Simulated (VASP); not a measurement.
# SrGa2C2 (P-3m1) in VASP: single point with PBE

Aim: the single point of SrGa2C2 with PBE.

Program: VASP 6.6.1. These are calculated values, not measurements. Logs are shortened: lines on timing, memory, paths and dates and some standing lists are left out, and cuts for length are marked.

## 1. The cell of the first run

The structure is trigonal, space group P-3m1 (No. 164). Conventional cell: a = 4.398 Å, b = 4.398 Å, c = 4.758 Å, α = 90.00°, β = 90.00°, γ = 120.00°. Within 2.8 Å of C (site symmetry 3m) lie 5 Ga at 2.00 to 2.75 Å and 3 Sr at 2.80 Å. Within 3.7 Å of Sr (site symmetry -3m) lie 6 C at 2.80 Å and 6 Ga at 2.99 Å. Within 2.8 Å of Ga (site symmetry 3m) lie 5 C at 2.00 to 2.75 Å.

## 2. Single point, PBE

Contents of INCAR:

```
PREC = Accurate
ENCUT = 600
EDIFF = 1E-6
ISMEAR = -1
SIGMA = 0.0344
LREAL = False
LASPH = True
NELM = 120
ALGO = Normal
ISIF = 2
LWAVE = False
LCHARG = False
GGA = PE
NBANDS = 30
GGA_COMPAT = False
```

Contents of KPOINTS:

```
regular mesh
0
Gamma
  7 7 6
```

Contents of POSCAR:

```
SrGa2C2
1.0
    2.1992352812      3.8091872449      0.0000000000
   -2.1992352812      3.8091872449      0.0000000000
    0.0000000000      0.0000000000      4.7583260000
C Sr Ga
2 1 2
Direct
    0.3333333333      0.3333333333      0.2460733316
    0.6666666667      0.6666666667      0.7539266684
    0.0000000000      0.0000000000      0.0000000000
    0.3333333333      0.3333333333      0.6671466406
    0.6666666667      0.6666666667      0.3328533594
```

Potentials or basis: VASP PAW PBE potentials, release 64 (C, Sr_sv, Ga_d).

Launch:

```bash
cat potpaw_PBE.64/C/POTCAR potpaw_PBE.64/Sr_sv/POTCAR potpaw_PBE.64/Ga_d/POTCAR > POTCAR
mpirun -np 1 vasp_std > vasp.out
```

OUTCAR:

```text
PREC = Accurate
   ENCUT = 600
   EDIFF = 1E-6
   ISMEAR = -1
   LREAL = False
   LASPH = True
   NELM = 120
   ISIF = 2
   GGA = PE

 ion  position               nearest neighbor table
   1  0.333  0.333  0.246-   4 2.00   3 2.80   3 2.80   3 2.80
   2  0.667  0.667  0.754-   5 2.00   3 2.80   3 2.80   3 2.80
   3  0.000  0.000  0.000-   1 2.80   2 2.80   2 2.80   2 2.80   1 2.80   1 2.80   4 2.99   5 2.99
                             5 2.99   4 2.99   5 2.99   4 2.99
   4  0.333  0.333  0.667-   1 2.00   3 2.99   3 2.99   3 2.99
   5  0.667  0.667  0.333-   2 2.00   3 2.99   3 2.99   3 2.99

  LATTYP: Found a hexagonal cell.
 ALAT       =     4.3984705625
 C/A-ratio  =     1.0818137651

  Lattice vectors:

 A1 = (   2.1992352812,  -3.8091872449,   0.0000000000)
 A2 = (   2.1992352812,   3.8091872449,   0.0000000000)
 A3 = (   0.0000000000,   0.0000000000,   4.7583260000)

Analysis of symmetry for initial positions (statically):
=====================================================================
 Subroutine PRICEL returns:
 Original cell was already a primitive cell.

 Routine SETGRP: Setting up the symmetry group for a
 hexagonal supercell.

 Subroutine GETGRP returns: Found 12 space group operations
 (whereof 12 operations were pure point group operations)
 out of a pool of 24 trial point group operations.

The static configuration has the point symmetry D_3d.

Analysis of symmetry for dynamics (positions and initial velocities):
=====================================================================
 Subroutine PRICEL returns:
 Original cell was already a primitive cell.

 Routine SETGRP: Setting up the symmetry group for a
 hexagonal supercell.

 Subroutine GETGRP returns: Found 12 space group operations
 (whereof 12 operations were pure point group operations)
 out of a pool of 24 trial point group operations.

The dynamic configuration has the point symmetry D_3d.

 Subroutine INISYM returns: Found 12 space group operations
 (whereof 12 operations are pure point group operations),
 and found     1 'primitive' translations

----------------------------------------------------------------------------------------

                                     Primitive cell

  volume of cell :      79.7238

  direct lattice vectors                    reciprocal lattice vectors
     2.199235281  3.809187245  0.000000000     0.227351755  0.131261597  0.000000000
    -2.199235281  3.809187245  0.000000000    -0.227351755  0.131261597  0.000000000
     0.000000000  0.000000000  4.758326000     0.000000000  0.000000000  0.210157942

  length of vectors
     4.398470562  4.398470562  4.758326000     0.262523193  0.262523193  0.210157942

  position of ions in fractional coordinates (direct lattice)
     0.333333333  0.333333333  0.246073332
     0.666666667  0.666666667  0.753926668
     0.000000000  0.000000000  0.000000000
     0.333333333  0.333333333  0.667146641
     0.666666667  0.666666667  0.332853359

  ion indices of the primitive-cell ions
   primitive index   ion index
                 1           1
                 2           2
                 3           3
                 4           4
                 5           5

----------------------------------------------------------------------------------------

 KPOINTS: regular mesh

Automatic generation of k-mesh.
 Grid dimensions read from file:
 generate k-points for:    7    7    6

 Generating k-lattice:

  Cartesian coordinates                     Fractional coordinates (reciprocal lattice)
     0.032478822  0.018751657  0.000000000     0.142857143  0.000000000  0.000000000
    -0.032478822  0.018751657  0.000000000     0.000000000  0.142857143  0.000000000
     0.000000000  0.000000000  0.035026324     0.000000000  0.000000000  0.166666667

  Length of vectors
     0.037503313  0.037503313  0.035026324

  Shift w.r.t. Gamma in fractional coordinates (k-lattice)
     0.000000000  0.000000000  0.000000000

 Subroutine IBZKPT returns following result:
 ===========================================

 Found     40 irreducible k-points:

 Following reciprocal coordinates:
            Coordinates               Weight
  0.000000  0.000000  0.000000      1.000000
  0.142857  0.000000  0.000000      6.000000
  0.285714  0.000000  0.000000      6.000000
  0.428571  0.000000  0.000000      6.000000
  0.285714  0.142857  0.000000      6.000000
  0.428571  0.142857  0.000000     12.000000
[... 16 lines left out ...]
  0.142857  0.142857  0.333333      6.000000
  0.285714  0.000000  0.333333      6.000000
 [... further k-points ...]
   k-points           NKPTS =     40   k-points in BZ     NKDIM =     40   number of bands    NBANDS=     30
   number of dos      NEDOS =    301   number of ions     NIONS =      5
   total plane-waves  NPLWV =  51840
   dimension x,y,z NGX =    36 NGY =   36 NGZ =   40
   dimension x,y,z NGXF=    72 NGYF=   72 NGZF=   80
   ions per type =               2   1   2
   NGX,Y,Z   is equivalent  to a cutoff of  13.61, 13.61, 13.98 a.u.
   NGXF,Y,Z  is equivalent  to a cutoff of  27.21, 27.21, 27.95 a.u.
 SYSTEM =  unknown system
   PREC   = accura    normal or accurate (medium, high low for compatibility)
   ISTART =      0    job   : 0-new  1-cont  2-samecut
   ICHARG =      2    charge: 1-file 2-atom 10-const
   ISPIN  =      1    spin polarized calculation?
   LNONCOLLINEAR =      F non collinear calculations
   LSORBIT =      F    spin-orbit coupling
   LASPH  =      T    aspherical Exc in radial PAW
   ENCUT  =  600.0 eV  44.10 Ry    6.64 a.u.   8.78  8.78  9.50*2*pi/ulx,y,z
   NELM   =    120;   NELMIN=  2; NELMDL= -5     # of ELM steps
   EDIFF  = 0.1E-05   stopping-criterion for ELM
   LREAL  =      F    real-space projection
   EDIFFG = 0.1E-04   stopping-criterion for IOM
   NSW    =      0    number of steps for IOM
   IBRION =     -1    ionic relax: 0-MD 1-quasi-New 2-CG
   NFREE  =      0    steps in history (QN), initial steepest desc. (CG)
   ISIF   =      2    stress and relaxation
   ISYM   =      2    0-nonsym 1-usesym 2-fastsym
   POTIM  = 0.5000    time-step for ionic-motion
   TEBEG  =    0.0;   TEEND  =   0.0 temperature during run
   PSTRESS=    0.0 pullay stress
   NELECT =      44.0000    total number of electrons
   NUPDOWN=      -1.0000    fix difference up-down
   EMIN   =  10.00;   EMAX   =-10.00  energy-range for DOS
   EFERMI =   0.00;   METHOD = LEGACY
   ISMEAR =    -1;   SIGMA  =   0.03  broadening in eV -4-tet -1-fermi 0-gaus
   EFERMI_NEDOS =   21; number of points for ismear=-14 and -15
   IALGO  =     38    algorithm
   IMIX   =      4    mixing-type and parameters
     AMIX     =   0.40;   BMIX     =  1.00
     AMIX_MAG =   1.60;   BMIX_MAG =  1.00
  volume/ion in A,a.u.               =      15.94       107.60
  Fermi-wavevector in a.u.,A,eV,Ry     =   1.342857  2.537631 24.534896  1.803264
  Thomas-Fermi vector in A             =   2.470977
   LORBIT       =      0    0 simple, 1 ext, 2 COOP (PROOUT), +10 PAW based schemes
   GGA     = PE    functional components
   LHFCALC =     F    Hartree Fock is set to
   AEXX    =    0.0000 exact exchange contribution
   IVDW    =     0    specifies the selected vdW correction
   LEPSILON=     F    determine dielectric tensor
   LRPA    =     F    only Hartree local field effects (RPA)
 non-spin polarized calculation
  energy-cutoff  :      600.00
  volume of cell :       79.72
 maximum number of plane-waves:      2695
   NGX = 17   NGY = 17   NGZ = 19

 number of electron      43.9999994 magnetization

 Free energy of the ion-electron system (eV)
  ---------------------------------------------------
  ext. energy  EPLUGINS =         0.00000000
  ---------------------------------------------------
  free energy    TOTEN  =       -20.89074370 eV

  energy without entropy =      -20.87530861  energy(sigma->0) =      -20.88302616

 E-fermi :   4.5291     XC(G=0): -10.7559

 val. band max:        4.5241764551   @ k =  -0.4286   0.2857   0.0000
 cond. band min:       4.5360974158   @ k =   0.0000   0.0000   0.1667
 fundamental gap:      0.0119209607
 Fermi energy:         4.5291050706

 k-point     1 :       0.0000    0.0000    0.0000
  band No.  band energies     occupation
      1     -29.5759      2.00000
      2     -11.9345      2.00000
      3     -11.7182      2.00000
      4     -11.7182      2.00000
      5     -10.1861      2.00000
      6     -10.1253      2.00000
[... 22 lines left out ...]
     29       8.6304      0.00000
     30      10.6230      0.00000

 k-point     2 :       0.1429    0.0000    0.0000
  band No.  band energies     occupation
      1     -29.5738      2.00000
      2     -11.9233      2.00000
      3     -11.7844      2.00000
      4     -11.7272      2.00000
      5     -10.1990      2.00000
      6     -10.1181      2.00000
[... 22 lines left out ...]
     29       9.9823      0.00000
     30      11.1383      0.00000

 k-point     3 :       0.2857    0.0000    0.0000
  band No.  band energies     occupation
      1     -29.5691      2.00000
      2     -11.9237      2.00000
      3     -11.8942      2.00000
      4     -11.7475      2.00000
      5     -10.2099      2.00000
      6     -10.1009      2.00000
[... 22 lines left out ...]
     29      11.3005      0.00000
     30      12.2109      0.00000

 k-point     4 :       0.4286    0.0000    0.0000
  band No.  band energies     occupation
      1     -29.5654      2.00000
      2     -12.0200      2.00000
      3     -11.8761      2.00000
      4     -11.7637      2.00000
      5     -10.2112      2.00000
      6     -10.1089      2.00000
[... 616 lines left out ...]
     29       9.8218      0.00000
     30      11.3907      0.00000

 k-point    23 :       0.1429    0.1429    0.3333
  band No.  band energies     occupation
      1     -29.5726      2.00000
      2     -11.9850      2.00000
      3     -11.7743      2.00000
      4     -11.7283      2.00000
      5     -10.1855      2.00000
      6     -10.1016      2.00000
[... 22 lines left out ...]
     29       9.9119      0.00000
     30      11.3697      0.00000

 k-point    24 :       0.2857    0.0000    0.3333
  band No.  band energies     occupation
      1     -29.5680      2.00000
      2     -11.9506      2.00000
      3     -11.8895      2.00000
      4     -11.7482      2.00000
      5     -10.1717      2.00000
      6     -10.1178      2.00000
[... 22 lines left out ...]
     29       9.9895      0.00000
     30      11.9522      0.00000

 [... further k-points ...]

------------------------ aborting loop because EDIFF is reached ----------------------------------------

  FORCE on cell =-STRESS in cart. coord.  units (eV):
  Direction    XX          YY          ZZ          XY          YZ          ZX
  --------------------------------------------------------------------------------------
  -------------------------------------------------------------------------------------
  Total       -2.2925940     -2.2925940      4.7402025      0.0000000      0.0000000      0.0000000
  in kB      -46.0733231    -46.0733231     95.2619073      0.0000000      0.0000000      0.0000000
  external PRESSURE =       1.0384204 kB  Pullay stress =       0.0000000 kB

 VOLUME and BASIS-vectors are now :
 -----------------------------------------------------------------------------
  energy-cutoff  :      600.00
  volume of cell :       79.72
      direct lattice vectors                 reciprocal lattice vectors
     2.199235281  3.809187245  0.000000000     0.227351755  0.131261597  0.000000000
    -2.199235281  3.809187245  0.000000000    -0.227351755  0.131261597  0.000000000
     0.000000000  0.000000000  4.758326000     0.000000000  0.000000000  0.210157942

 POSITION                                       TOTAL-FORCE (eV/Angst)
 -----------------------------------------------------------------------------------
      0.00000      2.53946      1.17090         0.000000      0.000000      0.017167
      0.00000      5.07892      3.58743         0.000000     -0.000000     -0.017167
      0.00000      0.00000      0.00000        -0.000000      0.000000     -0.000000
      0.00000      2.53946      3.17450         0.000000     -0.000000     -0.016607
      0.00000      5.07892      1.58382        -0.000000      0.000000      0.016607
 -----------------------------------------------------------------------------------
    total drift:                                0.000000      0.000000     -0.000000

  FREE ENERGIE OF THE ION-ELECTRON SYSTEM (eV)
  ---------------------------------------------------
  free  energy   TOTEN  =       -20.8907437034 eV

  energy  without entropy=      -20.8753086113  energy(sigma->0) =      -20.88302616
```

Wall time 1.7 min (1 thread of Intel Xeon 8481C, shared host); peak memory 0.29 GiB.

Results:

- Free energy: -20.8907 eV
- Pressure: 0.1 GPa
- Largest force: 0.017 eV/Å
- Band gap on the k mesh: zero (bands 22 and 23 overlap by 0.76 eV)

Forces on the atoms (eV/Å):
```
C    0.000  0.000  0.017
C    0.000  0.000 -0.017
Sr   0.000  0.000  0.000
Ga   0.000  0.000 -0.017
Ga   0.000  0.000  0.017
```

Caveat: the stress differs along the axes, from -5 to 10 GPa.
